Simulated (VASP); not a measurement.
Here is a VASP 6.6.1 calculation.

Contents of INCAR:

```
PREC = Accurate
ENCUT = 520
EDIFF = 1E-6
ISMEAR = 0
SIGMA = 0.05
LREAL = Auto
LASPH = T
NELM = 100
ALGO = Normal
ISIF = 2
LWAVE = F
LCHARG = F
GGA = PS
IBRION = 2
NSW = 80
EDIFFG = -0.03
NELECT = 66.0
```

File KPOINTS:

```
Automatic mesh
0
Gamma
  2 2 2
```

The input POSCAR:

```
LiSi16
1.0
    0.0000000000      5.4271200000      5.4271200000
    5.4271200000      0.0000000000      5.4271200000
    5.4271200000      5.4271200000      0.0000000000
Si Li
16 1
Direct
    0.3750000000      0.3750000000      0.3750000000
    0.2500000000      0.2500000000      0.2500000000
    0.3750000000      0.3750000000      0.8750000000
    0.2500000000      0.2500000000      0.7500000000
    0.3750000000      0.8750000000      0.3750000000
    0.2500000000      0.7500000000      0.2500000000
    0.3750000000      0.8750000000      0.8750000000
    0.2500000000      0.7500000000      0.7500000000
    0.8750000000      0.3750000000      0.3750000000
    0.7500000000      0.2500000000      0.2500000000
    0.8750000000      0.3750000000      0.8750000000
    0.7500000000      0.2500000000      0.7500000000
    0.8750000000      0.8750000000      0.3750000000
    0.7500000000      0.7500000000      0.2500000000
    0.8750000000      0.8750000000      0.8750000000
    0.7500000000      0.7500000000      0.7500000000
    0.1223607700      0.6257433500      0.1368558300
```

Potentials or basis: VASP PAW PBE potentials, release 64 (Si, Li_sv).

Launch:

```sh
$ cat potpaw_PBE.64/Si/POTCAR potpaw_PBE.64/Li_sv/POTCAR > POTCAR
$ mpirun -np 1 vasp_std > vasp.out
```

What does it give for the energy gained by relaxing?

7.4 meV/atom.

Final structure:
```yaml
crystal:
  lattice:
    - [0.00000, 5.42712, 5.42712]
    - [5.42712, 0.00000, 5.42712]
    - [5.42712, 5.42712, 0.00000]
  atoms:
    - { symbol: Si, position: [0.37709, 0.37337, 0.37714] }
    - { symbol: Si, position: [0.25222, 0.24321, 0.25264] }
    - { symbol: Si, position: [0.37689, 0.37269, 0.87356] }
    - { symbol: Si, position: [0.24757, 0.25078, 0.75092] }
    - { symbol: Si, position: [0.37453, 0.87516, 0.37716] }
    - { symbol: Si, position: [0.25272, 0.75288, 0.25324] }
    - { symbol: Si, position: [0.37695, 0.87696, 0.87396] }
    - { symbol: Si, position: [0.25162, 0.75172, 0.74532] }
    - { symbol: Si, position: [0.87283, 0.37313, 0.37706] }
    - { symbol: Si, position: [0.75091, 0.25095, 0.24732] }
    - { symbol: Si, position: [0.87505, 0.37500, 0.87483] }
    - { symbol: Si, position: [0.75073, 0.25075, 0.75085] }
    - { symbol: Si, position: [0.87315, 0.87716, 0.37721] }
    - { symbol: Si, position: [0.74257, 0.75252, 0.25284] }
    - { symbol: Si, position: [0.87252, 0.87692, 0.87369] }
    - { symbol: Si, position: [0.75077, 0.74751, 0.75098] }
    - { symbol: Li, position: [0.12421, 0.62501, 0.12813] }
```

Caveat: the k points lie up to 0.50 Å⁻¹ apart; the cell carries a net charge on a neutralising background, which shifts energy and pressure.

Time and hardware: a run of the PBEsol relaxation behind this (17 atoms in its input) took 14 min (wall time) on one MPI rank of Intel Xeon (Emerald Rapids). The host was shared with other jobs, which can slow a run.
